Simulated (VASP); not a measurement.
A run of VASP 6.6.1 is set up as follows.

Contents of INCAR:

```
PREC = Accurate
ENCUT = 520
EDIFF = 1E-6
ISMEAR = 0
SIGMA = 0.1
LREAL = False
LASPH = True
NELM = 80
ALGO = Fast
ISIF = 2
LWAVE = False
LCHARG = False
LDIPOL = True
IDIPOL = 3
DIPOL = 0.5 0.5 0.354
GGA = CA
IBRION = 2
NSW = 36
EDIFFG = -0.025
KPAR = 4
```

Contents of KPOINTS:

```
Automatic mesh
0
Gamma
  8 8 1
```

Contents of POSCAR:

```
Ta4F
1.0
    3.2528501167      0.0000000000      0.0000000000
    0.0000000000      3.2528501167      0.0000000000
    0.0000000000      0.0000000000     20.2133955742
Ta F
4 1
Selective dynamics
Direct
    0.5000000000      0.5000000000      0.1978885727  F F F
    0.0000000000      0.0000000000      0.2783513061  F F F
    0.5000000000      0.5000000000      0.3580225065  F F F
    0.0000000000      0.0000000000      0.4310703534  F F F
    0.1250000000      0.3750000000      0.5047149030  F F T
```

Potentials or basis: VASP PAW LDA potentials, release 64 (Ta_pv, F).

Run with:

```bash
$ cat potpaw_LDA.64/Ta_pv/POTCAR potpaw_LDA.64/F/POTCAR > POTCAR
$ mpirun -np 4 vasp_std > vasp.out
```

Q: What does it give for the band gap on the k mesh?

A: Zero (an odd number of electrons rules out a gap without spin polarisation).

Q: Estimate the energy gained by relaxing.

A: 0.2 meV/atom.

Final structure:
```cif
data_structure
_symmetry_space_group_name_H-M 'P 1'
_symmetry_Int_Tables_number 1
_cell_length_a 3.2529
_cell_length_b 3.2529
_cell_length_c 20.2134
_cell_angle_alpha 90.000
_cell_angle_beta 90.000
_cell_angle_gamma 90.000
_cell_volume 213.88
loop_
_atom_site_label
_atom_site_type_symbol
_atom_site_fract_x
_atom_site_fract_y
_atom_site_fract_z
_atom_site_occupancy
Ta1 Ta 0.50000 0.50000 0.19789 1
Ta2 Ta 0.00000 0.00000 0.27835 1
Ta3 Ta 0.50000 0.50000 0.35802 1
Ta4 Ta 0.00000 0.00000 0.43107 1
F1 F 0.12500 0.37500 0.50526 1
```

Caveat: spin-orbit coupling is left out, which moves the levels of the heavy elements.

Timing: the LDA relaxation behind this (5 atoms in its input) took 4.9 min (wall time) on 4 MPI ranks of virtual AMD Turin. The host was shared with other jobs.
